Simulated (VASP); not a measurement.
Here is a VASP 6.6.1 calculation.

File INCAR:

```
PREC = Accurate
ENCUT = 520
EDIFF = 1E-7
ISMEAR = -1
SIGMA = 0.05
LREAL = F
LASPH = T
NELM = 60
ALGO = Normal
ISIF = 2
LWAVE = F
LCHARG = T
GGA = PE
LELF = T
LVHAR = T
NBANDS = 11
```

File KPOINTS:

```
regular mesh
0
Gamma
  13 13 13
```

The input POSCAR:

```
Si
1.0
   -0.0136745798      2.7349159646      2.7349159646
    2.7349159646     -0.0136745798      2.7349159646
    2.7212413847      2.7212413847      0.0000000000
Si
2
Direct
    0.0000000000      0.0000000000      0.0000000000
    0.2500000000      0.2500000000      0.2500000000
```

Potentials or basis: VASP PAW PBE potentials, release 64 (Si).

The run is started by

```sh
$ cat potpaw_PBE.64/Si/POTCAR > POTCAR
$ mpirun -np 1 vasp_std > vasp.out
```

Problem. Estimate the pressure.

Solution. 0.0 GPa.

Problem. What does it give for the largest force?

Solution. 0.090 eV/Å.

Problem. Predict the band gap on the k mesh.

Solution. 0.62 eV (least direct gap 2.47 eV).

Stress tensor (GPa, compression positive):
```
-0.05  0.99  0.00
 0.99 -0.05  0.00
 0.00  0.00 -0.05
```

Caveat: the cell differs from its parent crystal (xy shear strain of -1 %); semilocal functionals underestimate gaps, and a narrow one can read as zero. A k mesh can miss the band edges.

Run time: the PBE single point behind this (2 atoms in its input) needed 2 min on one MPI rank of AMD EPYC 9R14 (Zen 4). The host was shared with other jobs.
